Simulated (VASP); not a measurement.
The system is MnO2.

```
CELL_PARAMETERS angstrom
4.40042 0.00000 0.00000
0.00000 4.40042 0.00000
0.00000 0.00000 2.86708
ATOMIC_POSITIONS crystal
Mn 0.50000 0.50000 0.50000
Mn 0.00000 0.00000 0.00000
O 0.80492 0.19508 0.50000
O 0.69508 0.69508 0.00000
O 0.19508 0.80492 0.50000
O 0.30492 0.30492 0.00000
```

Base run:

| Property | Result |
| --- | --- |
| Program | VASP 6.6.1 |
| Functional | PBE |
| Potentials or basis | VASP PAW PBE potentials, release 64 (Mn_pv, O) |
| Cutoff | 520 eV |
| k mesh | 6 × 6 × 9 |
| Occupations | fermi-dirac, width 0.05 eV |
| Spin | collinear spin, antiferromagnetic start |
| Starting moments | [4.0, -4.0, 0.0, 0.0, 0.0, 0.0] μB |

Its results: band gap on the k mesh zero (filled and empty bands overlap); pressure 3.9 GPa; largest force 0.155 eV/Å.

**Question.** The run is repeated on the same cell with these changes: spin from collinear spin, antiferromagnetic start to no spin polarisation; further incar settings from ALGO = Normal; EDIFF = 1e-06; NBANDS = 38 to ALGO = Normal; EDIFF = 1e-07; NBANDS = 34. What comes out?

**Answer.** Band gap on the k mesh zero (bands 25 and 26 overlap by 0.95 eV); pressure -4.9 GPa; largest force 0.282 eV/Å.

Caveats: semilocal functionals often make such compounds metallic where correlation or magnetic order opens a gap, which also shifts bond lengths; the cell stands under pressure (at least some runs); the stress differs along the axes, from -8 to -3 GPa (at least some runs).

Timing: of two timed runs behind this (PBE single point; inputs of 6 atoms), the shorter took 2.2 min of wall time and the longer 4.9 min, on one MPI rank of Intel Xeon 8259CL. Launch command: `mpirun -np 1 vasp_std > vasp.out`. The hosts were shared with other jobs.
